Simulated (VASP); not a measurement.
# AlGaN2 in VASP: a series of runs

AlGaN2 is run at these levels: LDA; tasks: single point, relaxation of cell and atoms.

All numbers are computed with VASP 6.6.1; they aren't measurements. Logs are shortened: lines on timing, memory, paths and dates and some standing lists are left out, and cuts for length are marked.

### 1 The cell of the first run

Symmetry: Pmm2, No. 25, orthorhombic system. Conventional cell: a = 3.084 Å, b = 3.240 Å, c = 4.340 Å, α = 90.00°, β = 90.00°, γ = 90.00°. Within 2.5 Å of Al (site symmetry mm2) lie 4 N at 1.87 to 1.92 Å. Within 2.5 Å of Ga (site symmetry mm2) lie 4 N at 1.92 to 1.97 Å. Within 2.5 Å of N (site symmetry mm2) lie 2 Al at 1.87 Å and 2 Ga at 1.97 Å. Within 2.5 Å of N (site symmetry mm2) lie 2 Ga at 1.92 Å and 2 Al at 1.92 Å.

### 2 Single point, LDA (uniaxial strain along a: +4.0 %)

INCAR reads:

```
  ALGO = Normal
  EDIFF = 1E-7
  ENCUT = 520
  ISIF = 2
  ISMEAR = 0
  LASPH = True
  LCHARG = False
  LREAL = False
  LWAVE = False
  NBANDS = 21
  NELM = 100
  PREC = Accurate
  SIGMA = 0.02
```

KPOINTS reads:

```
k-points
0
Gamma
  8 8 6
```

POSCAR reads:

```
AlGaN2
1.0
    3.2398979256      0.0000000000      0.0000000000
    0.0000000000      3.0841336023      0.0000000000
    0.0000000000      0.0000000000      4.3404868988
Al Ga N
1 1 2
Direct
    0.5000000000      0.5000000000      0.4987821913
    0.0000000000      0.0000000000     -0.0014399504
    0.5000000000      0.0000000000      0.7410152348
    0.0000000000      0.5000000000      0.2616425243
```

Potentials or basis: VASP PAW LDA potentials, release 64 (Al, Ga_d, N).

Started as:

```bash
$ cat potpaw_LDA.64/Al/POTCAR potpaw_LDA.64/Ga_d/POTCAR potpaw_LDA.64/N/POTCAR > POTCAR
$ mpirun -np 1 vasp_std > vasp.out
```

OUTCAR:

```text
EDIFF = 1E-7
   ENCUT = 520
   ISIF = 2
   ISMEAR = 0
   LASPH = True
   LREAL = False
   NELM = 100
   PREC = Accurate

 ion  position               nearest neighbor table
   1  0.500  0.500  0.499-   3 1.87   3 1.87   4 1.92   4 1.92   2 3.12   2 3.12   2 3.12   2 3.12
                             2 3.12   2 3.12   2 3.12   2 3.12
   2  0.000  0.000  0.999-   4 1.92   4 1.92   3 1.97   3 1.97   1 3.12   1 3.12   1 3.12   1 3.12
                             1 3.12   1 3.12   1 3.12   1 3.12
   3  0.500  0.000  0.741-   1 1.87   1 1.87   2 1.97   2 1.97
   4  0.000  0.500  0.262-   2 1.92   2 1.92   1 1.92   1 1.92

  LATTYP: Found a simple orthorhombic cell.
 ALAT       =     3.0841336023
 B/A-ratio  =     1.0505050505
 C/A-ratio  =     1.4073602050

  Lattice vectors:

 A1 = (   0.0000000000,  -3.0841336023,   0.0000000000)
 A2 = (   3.2398979256,   0.0000000000,   0.0000000000)
 A3 = (   0.0000000000,   0.0000000000,   4.3404868988)

Analysis of symmetry for initial positions (statically):
=====================================================================
 Subroutine PRICEL returns:
 Original cell was already a primitive cell.

 Routine SETGRP: Setting up the symmetry group for a
 simple orthorhombic supercell.

 Subroutine GETGRP returns: Found  4 space group operations
 (whereof  4 operations were pure point group operations)
 out of a pool of  8 trial point group operations.

The static configuration has the point symmetry C_2v.

Analysis of symmetry for dynamics (positions and initial velocities):
=====================================================================
 Subroutine PRICEL returns:
 Original cell was already a primitive cell.

 Routine SETGRP: Setting up the symmetry group for a
 simple orthorhombic supercell.

 Subroutine GETGRP returns: Found  4 space group operations
 (whereof  4 operations were pure point group operations)
 out of a pool of  8 trial point group operations.

The dynamic configuration has the point symmetry C_2v.

 Subroutine INISYM returns: Found  4 space group operations
 (whereof  4 operations are pure point group operations),
 and found     1 'primitive' translations

----------------------------------------------------------------------------------------

                                     Primitive cell

  volume of cell :      43.3714

  direct lattice vectors                    reciprocal lattice vectors
     3.239897926  0.000000000  0.000000000     0.308651699  0.000000000  0.000000000
     0.000000000  3.084133602  0.000000000     0.000000000  0.324240169  0.000000000
     0.000000000  0.000000000  4.340486899     0.000000000  0.000000000  0.230388900

  length of vectors
     3.239897926  3.084133602  4.340486899     0.308651699  0.324240169  0.230388900

  position of ions in fractional coordinates (direct lattice)
     0.500000000  0.500000000  0.498782191
     0.000000000  0.000000000  0.998560050
     0.500000000  0.000000000  0.741015235
     0.000000000  0.500000000  0.261642524

  ion indices of the primitive-cell ions
   primitive index   ion index
                 1           1
                 2           2
                 3           3
                 4           4

----------------------------------------------------------------------------------------

 KPOINTS: k-points

Automatic generation of k-mesh.
 Grid dimensions read from file:
 generate k-points for:    8    8    6

 Generating k-lattice:

  Cartesian coordinates                     Fractional coordinates (reciprocal lattice)
     0.038581462  0.000000000  0.000000000     0.125000000  0.000000000  0.000000000
     0.000000000  0.040530021  0.000000000     0.000000000  0.125000000  0.000000000
     0.000000000  0.000000000  0.038398150     0.000000000  0.000000000  0.166666667

  Length of vectors
     0.038581462  0.040530021  0.038398150

  Shift w.r.t. Gamma in fractional coordinates (k-lattice)
     0.000000000  0.000000000  0.000000000

 Subroutine IBZKPT returns following result:
 ===========================================

 Found    100 irreducible k-points:

 Following reciprocal coordinates:
            Coordinates               Weight
  0.000000  0.000000  0.000000      1.000000
  0.125000  0.000000  0.000000      2.000000
  0.250000  0.000000  0.000000      2.000000
  0.375000  0.000000  0.000000      2.000000
  0.500000  0.000000  0.000000      1.000000
  0.000000  0.125000  0.000000      2.000000
[... 16 lines left out ...]
  0.250000  0.500000  0.000000      2.000000
  0.375000  0.500000  0.000000      2.000000
 [... further k-points ...]
   k-points           NKPTS =    100   k-points in BZ     NKDIM =    100   number of bands    NBANDS=     21
   number of dos      NEDOS =    301   number of ions     NIONS =      4
   total plane-waves  NPLWV =  18432
   dimension x,y,z NGX =    24 NGY =   24 NGZ =   32
   dimension x,y,z NGXF=    48 NGYF=   48 NGZF=   64
   ions per type =               1   1   2
   NGX,Y,Z   is equivalent  to a cutoff of  12.31, 12.94, 12.26 a.u.
   NGXF,Y,Z  is equivalent  to a cutoff of  24.63, 25.87, 24.51 a.u.
 SYSTEM =  unknown system
   PREC   = accura    normal or accurate (medium, high low for compatibility)
   ISTART =      0    job   : 0-new  1-cont  2-samecut
   ICHARG =      2    charge: 1-file 2-atom 10-const
   ISPIN  =      1    spin polarized calculation?
   LNONCOLLINEAR =      F non collinear calculations
   LSORBIT =      F    spin-orbit coupling
   LASPH  =      T    aspherical Exc in radial PAW
   ENCUT  =  520.0 eV  38.22 Ry    6.18 a.u.   6.02  5.73  8.07*2*pi/ulx,y,z
   NELM   =    100;   NELMIN=  2; NELMDL= -5     # of ELM steps
   EDIFF  = 0.1E-06   stopping-criterion for ELM
   LREAL  =      F    real-space projection
   EDIFFG = 0.1E-05   stopping-criterion for IOM
   NSW    =      0    number of steps for IOM
   IBRION =     -1    ionic relax: 0-MD 1-quasi-New 2-CG
   NFREE  =      0    steps in history (QN), initial steepest desc. (CG)
   ISIF   =      2    stress and relaxation
   ISYM   =      2    0-nonsym 1-usesym 2-fastsym
   POTIM  = 0.5000    time-step for ionic-motion
   TEBEG  =    0.0;   TEEND  =   0.0 temperature during run
   PSTRESS=    0.0 pullay stress
   NELECT =      26.0000    total number of electrons
   NUPDOWN=      -1.0000    fix difference up-down
   EMIN   =  10.00;   EMAX   =-10.00  energy-range for DOS
   EFERMI =   0.00;   METHOD = LEGACY
   ISMEAR =     0;   SIGMA  =   0.02  broadening in eV -4-tet -1-fermi 0-gaus
   EFERMI_NEDOS =   21; number of points for ismear=-14 and -15
   IALGO  =     38    algorithm
   IMIX   =      4    mixing-type and parameters
     AMIX     =   0.40;   BMIX     =  1.00
     AMIX_MAG =   1.60;   BMIX_MAG =  1.00
  volume/ion in A,a.u.               =      10.84        73.17
  Fermi-wavevector in a.u.,A,eV,Ry     =   1.380379  2.608538 25.925163  1.905446
  Thomas-Fermi vector in A             =   2.505261
   LORBIT       =      0    0 simple, 1 ext, 2 COOP (PROOUT), +10 PAW based schemes
   GGA     = CA    functional components
   LHFCALC =     F    Hartree Fock is set to
   AEXX    =    0.0000 exact exchange contribution
   IVDW    =     0    specifies the selected vdW correction
   LEPSILON=     F    determine dielectric tensor
   LRPA    =     F    only Hartree local field effects (RPA)
 non-spin polarized calculation
 Gauss-broadening in eV      SIGMA  =   0.02
  energy-cutoff  :      520.00
  volume of cell :       43.37
 maximum number of plane-waves:      1192
   NGX = 13   NGY = 11   NGZ = 17

 number of electron      26.0000019 magnetization

 Free energy of the ion-electron system (eV)
  ---------------------------------------------------
  ext. energy  EPLUGINS =         0.00000000
  ---------------------------------------------------
  free energy    TOTEN  =       -30.24286981 eV

  energy without entropy =      -30.24286981  energy(sigma->0) =      -30.24286981

 E-fermi :   5.6569     XC(G=0): -11.7537

 val. band max:        5.5652220894   @ k =   0.0000   0.0000   0.0000
 cond. band min:       8.3175464781   @ k =   0.0000   0.0000   0.0000
 fundamental gap:      2.7523243887
 Fermi energy:         5.6569172058

 k-point     1 :       0.0000    0.0000    0.0000
  band No.  band energies     occupation
      1      -9.9536      2.00000
      2      -8.6007      2.00000
      3      -7.6509      2.00000
      4      -7.6327      2.00000
      5      -7.5966      2.00000
      6      -7.4237      2.00000
[... 13 lines left out ...]
     20      18.3307      0.00000
     21      19.8896      0.00000

 k-point     2 :       0.1250    0.0000    0.0000
  band No.  band energies     occupation
      1      -9.8287      2.00000
      2      -8.6008      2.00000
      3      -7.6490      2.00000
      4      -7.6389      2.00000
      5      -7.5733      2.00000
      6      -7.4325      2.00000
[... 13 lines left out ...]
     20      18.1346      0.00000
     21      19.5499      0.00000

 k-point     3 :       0.2500    0.0000    0.0000
  band No.  band energies     occupation
      1      -9.4956      2.00000
      2      -8.6134      2.00000
      3      -7.6442      2.00000
      4      -7.6231      2.00000
      5      -7.4949      2.00000
      6      -7.4537      2.00000
[... 13 lines left out ...]
     20      17.5818      0.00000
     21      18.9659      0.00000
[... 457 lines left out ...]
 k-point    23 :       0.2500    0.5000    0.0000
  band No.  band energies     occupation
      1      -8.7644      2.00000
      2      -8.4889      2.00000
      3      -7.5816      2.00000
      4      -7.5807      2.00000
      5      -7.4976      2.00000
      6      -6.5487      2.00000
[... 13 lines left out ...]
     20      18.4521      0.00000
     21      18.6850      0.00000

 k-point    24 :       0.3750    0.5000    0.0000
  band No.  band energies     occupation
      1      -8.6831      2.00000
      2      -8.4582      2.00000
      3      -7.6219      2.00000
      4      -7.5195      2.00000
      5      -7.4722      2.00000
      6      -6.2736      2.00000
[... 13 lines left out ...]
     20      19.3158      0.00000
     21      19.4112      0.00000

 [... further k-points ...]
[... 5 lines left out ...]
  --------------------------------------------------------------------------------------
  -------------------------------------------------------------------------------------
  Total       -3.5827995      1.5714522     -0.2363657      0.0000000      0.0000000      0.0000000
  in kB     -132.3518838     58.0508784     -8.7315652      0.0000000      0.0000000      0.0000000
  external PRESSURE =     -27.6775235 kB  Pullay stress =       0.0000000 kB

 VOLUME and BASIS-vectors are now :
 -----------------------------------------------------------------------------
  energy-cutoff  :      520.00
  volume of cell :       43.37
      direct lattice vectors                 reciprocal lattice vectors
     3.239897926  0.000000000  0.000000000     0.308651699  0.000000000  0.000000000
     0.000000000  3.084133602  0.000000000     0.000000000  0.324240169  0.000000000
     0.000000000  0.000000000  4.340486899     0.000000000  0.000000000  0.230388900

 POSITION                                       TOTAL-FORCE (eV/Angst)
 -----------------------------------------------------------------------------------
      1.61995      1.54207      2.16496         0.000000      0.000000     -0.250243
      0.00000      0.00000      4.33424         0.000000      0.000000     -0.288639
      1.61995      0.00000      3.21637         0.000000      0.000000      0.243229
      0.00000      1.54207      1.13566         0.000000      0.000000      0.295653
 -----------------------------------------------------------------------------------
    total drift:                                0.000000      0.000000      0.000411

  FREE ENERGIE OF THE ION-ELECTRON SYSTEM (eV)
  ---------------------------------------------------
  free  energy   TOTEN  =       -30.2428698116 eV

  energy  without entropy=      -30.2428698116  energy(sigma->0) =      -30.24286981
```

Wall time 27 s (1 thread of Intel Xeon Platinum 8559C (Emerald Rapids), shared host); peak memory 0.2 GiB.

What came out:

| Item | Value |
| --- | --- |
| Free energy | -30.2429 eV |
| Pressure | -2.8 GPa |
| Largest force | 0.296 eV/Å |
| Band gap on the k mesh | 2.75 eV, direct |

Forces in eV/Å, atoms in the order of the input:
```
Al   0.000  0.000 -0.250
Ga   0.000  0.000 -0.289
N    0.000  0.000  0.243
N    0.000  0.000  0.296
```

Stress tensor (GPa, compression positive):
```
-13.24   0.00   0.00
  0.00   5.81   0.00
  0.00   0.00  -0.87
```

Levels at points of the mesh, in eV from the valence-band top:
| k point | band 10 | band 11 | band 12 | band 13 | band 14 | band 15 | band 16 | band 17 |
| --- | --- | --- | --- | --- | --- | --- | --- | --- |
| (0.00, 0.00, 0.00) | -2.27 | -0.27 | -0.26 | 0.00 | 2.75 | 3.23 | 7.20 | 10.47 |
| (0.50, 0.00, 0.00) | -3.06 | -2.97 | -1.04 | -0.74 | 6.96 | 7.04 | 7.93 | 8.43 |
| (0.00, 0.50, 0.00) | -2.92 | -2.82 | -1.30 | -1.09 | 6.69 | 6.89 | 7.46 | 7.73 |
| (0.50, 0.50, 0.00) | -2.34 | -2.33 | -2.32 | -2.31 | 3.14 | 3.23 | 6.30 | 8.63 |
| (0.00, 0.00, 0.50) | -2.00 | -1.52 | -1.45 | -0.94 | 5.06 | 5.28 | 7.77 | 8.91 |
| (0.50, 0.00, 0.50) | -1.02 | -0.84 | -0.60 | -0.54 | 5.29 | 6.61 | 8.92 | 9.19 |
| (0.00, 0.50, 0.50) | -1.27 | -0.97 | -0.94 | -0.68 | 4.80 | 6.17 | 8.97 | 9.25 |
| (0.50, 0.50, 0.50) | -4.13 | -3.40 | -3.40 | -3.38 | 6.10 | 6.23 | 8.70 | 10.55 |

Caveat: the cell differs from its parent crystal (uniaxial strain along a: +4.0 %).

### 3 Single point, LDA

INCAR reads:

```
PREC = Accurate ; ENCUT = 520
EDIFF = 1E-6 ; ISMEAR = 0
SIGMA = 0.02 ; LREAL = F
LASPH = T ; NELM = 60
ALGO = Normal ; ISIF = 2
LWAVE = F ; LCHARG = F
NBANDS = 21
```

KPOINTS reads:

```
regular mesh
0
Gamma
  8 8 6
```

POSCAR reads:

```
AlGaN2
1.0
    3.2398979256      0.0000000000      0.0000000000
    0.0000000000      3.1303916011      0.0000000000
    0.0000000000      0.0000000000      4.2688302265
Al Ga N
1 1 2
Direct
    0.5000000000      0.5000000000      0.4975880232
    0.0000000000      0.0000000000     -0.0027971979
    0.5000000000      0.0000000000      0.7418833723
    0.0000000000      0.5000000000      0.2633258024
```

Potentials or basis: VASP PAW LDA potentials, release 64 (Al, Ga_d, N).

Started as:

```bash
$ cat potpaw_LDA.64/Al/POTCAR potpaw_LDA.64/Ga_d/POTCAR potpaw_LDA.64/N/POTCAR > POTCAR
$ mpirun -np 1 vasp_std > vasp.out
```

It took 24 s on 1 thread of Intel Xeon Platinum 8559C (Emerald Rapids), shared host; peak memory 0.2 GiB.

Results (log left out):

* Free energy: -30.2595 eV
* Pressure: -2.9 GPa
* Largest force: 0.036 eV/Å
* Band gap on the k mesh: 2.83 eV, direct

Forces in eV/Å, atoms in the order of the input:
```
Al   0.000  0.000 -0.009
Ga   0.000  0.000 -0.007
N    0.000  0.000 -0.020
N    0.000  0.000  0.036
```

Stress tensor (GPa, compression positive):
```
-10.41   0.00   0.00
  0.00   0.90   0.00
  0.00   0.00   0.78
```

Levels at points of the mesh, in eV from the valence-band top:
| k point | band 9 | band 10 | band 11 | band 12 | band 13 | band 14 | band 15 | band 16 | band 17 | band 18 |
| --- | --- | --- | --- | --- | --- | --- | --- | --- | --- | --- |
| (0.00, 0.00, 0.00) | -2.91 | -2.43 | -0.23 | -0.16 | 0.00 | 2.83 | 3.24 | 6.94 | 10.75 | 11.16 |
| (0.50, 0.00, 0.00) | -4.45 | -2.91 | -2.79 | -1.11 | -0.83 | 6.94 | 7.04 | 7.73 | 8.23 | 10.69 |
| (0.00, 0.50, 0.00) | -4.42 | -2.79 | -2.68 | -1.35 | -1.14 | 6.74 | 6.88 | 7.43 | 7.78 | 10.45 |
| (0.50, 0.50, 0.00) | -5.21 | -2.23 | -2.22 | -2.21 | -2.21 | 3.26 | 3.30 | 6.50 | 8.76 | 12.07 |
| (0.00, 0.00, 0.50) | -2.43 | -1.98 | -1.61 | -1.44 | -1.03 | 5.19 | 5.44 | 7.69 | 8.75 | 11.59 |
| (0.50, 0.00, 0.50) | -6.37 | -1.08 | -0.77 | -0.67 | -0.42 | 5.27 | 6.55 | 8.99 | 9.29 | 9.98 |
| (0.00, 0.50, 0.50) | -6.26 | -1.31 | -0.97 | -0.82 | -0.49 | 4.87 | 6.22 | 9.05 | 9.33 | 9.39 |
| (0.50, 0.50, 0.50) | -4.52 | -4.12 | -3.37 | -3.37 | -3.36 | 6.32 | 6.42 | 8.79 | 10.50 | 11.48 |

### 4 Single point, LDA (uniaxial strain along a: +6.0 %, then relaxed in part)

INCAR reads:

```
PREC     = Accurate       # precision mode
ENCUT    = 520            # plane-wave cutoff, eV
EDIFF    = 1E-7           # SCF threshold, eV
ISMEAR   = 0              # smearing method
SIGMA    = 0.02           # smearing width, eV
LREAL    = F              # projectors in reciprocal space
LASPH    = T              # aspherical terms in the spheres
NELM     = 100            # most SCF steps
ALGO     = Normal         # electronic algorithm
ISIF     = 2              # what is computed and relaxed
LWAVE    = F              # write WAVECAR
LCHARG   = F              # write CHGCAR
GGA      = CA             # functional
NBANDS   = 21             # bands
```

KPOINTS reads:

```
Automatic mesh
0
Gamma
  8 8 6
```

POSCAR reads:

```
AlGaN2
1.0
    3.3022036549      0.0000000000      0.0000000000
    0.0000000000      3.1390020598      0.0000000000
    0.0000000000      0.0000000000      4.2058961779
Al Ga N
1 1 2
Direct
    0.5000000000      0.5000000000      0.4964033525
    0.0000000000      0.0000000000     -0.0040791758
    0.5000000000      0.0000000000      0.7426588719
    0.0000000000      0.5000000000      0.2650169514
```

Started as:

```bash
$ cat potpaw_LDA.64/Al/POTCAR potpaw_LDA.64/Ga_d/POTCAR potpaw_LDA.64/N/POTCAR > POTCAR
$ mpirun -np 1 vasp_std > vasp.out
```

It took 32 s on 1 thread of Intel Xeon Platinum 8559C (Emerald Rapids), shared host; peak memory 0.21 GiB.

The run converged. Its results:

```
Free energy            : -30.1913 eV
Pressure               : -4.5 GPa
Largest force          : 0.038 eV/Å
Band gap on the k mesh : 2.70 eV, direct
```

Forces on the atoms (eV/Å):
```
Al   0.000  0.000 -0.012
Ga   0.000  0.000 -0.011
N    0.000  0.000 -0.015
N    0.000  0.000  0.038
```

Stress tensor (GPa, compression positive):
```
-15.16   0.00   0.00
  0.00   0.92   0.00
  0.00   0.00   0.73
```

Levels at points of the mesh, in eV from the valence-band top:
| k point | band 9 | band 10 | band 11 | band 12 | band 13 | band 14 | band 15 | band 16 | band 17 | band 18 |
| --- | --- | --- | --- | --- | --- | --- | --- | --- | --- | --- |
| (0.00, 0.00, 0.00) | -3.13 | -2.45 | -0.31 | -0.13 | 0.00 | 2.70 | 3.12 | 6.67 | 10.55 | 11.10 |
| (0.50, 0.00, 0.00) | -4.41 | -2.83 | -2.69 | -1.16 | -0.88 | 6.82 | 6.93 | 7.59 | 8.12 | 10.92 |
| (0.00, 0.50, 0.00) | -4.38 | -2.66 | -2.54 | -1.49 | -1.32 | 6.43 | 6.72 | 7.25 | 7.52 | 10.57 |
| (0.50, 0.50, 0.00) | -5.28 | -2.15 | -2.13 | -2.12 | -2.12 | 3.29 | 3.35 | 6.60 | 8.80 | 11.81 |
| (0.00, 0.00, 0.50) | -2.39 | -2.13 | -1.62 | -1.61 | -1.03 | 5.14 | 5.46 | 7.53 | 8.55 | 11.58 |
| (0.50, 0.00, 0.50) | -6.37 | -1.13 | -0.70 | -0.69 | -0.31 | 5.24 | 6.47 | 8.88 | 9.18 | 9.87 |
| (0.00, 0.50, 0.50) | -6.21 | -1.45 | -1.13 | -0.79 | -0.44 | 4.61 | 5.94 | 9.02 | 9.03 | 9.29 |
| (0.50, 0.50, 0.50) | -4.55 | -4.11 | -3.37 | -3.37 | -3.36 | 6.44 | 6.57 | 8.66 | 10.24 | 11.42 |

Caveat: the cell differs from its parent crystal (uniaxial strain along a: +6.0 %, then relaxed in part). A k mesh can miss the band edges.

(Continued in part 2 of 2.)
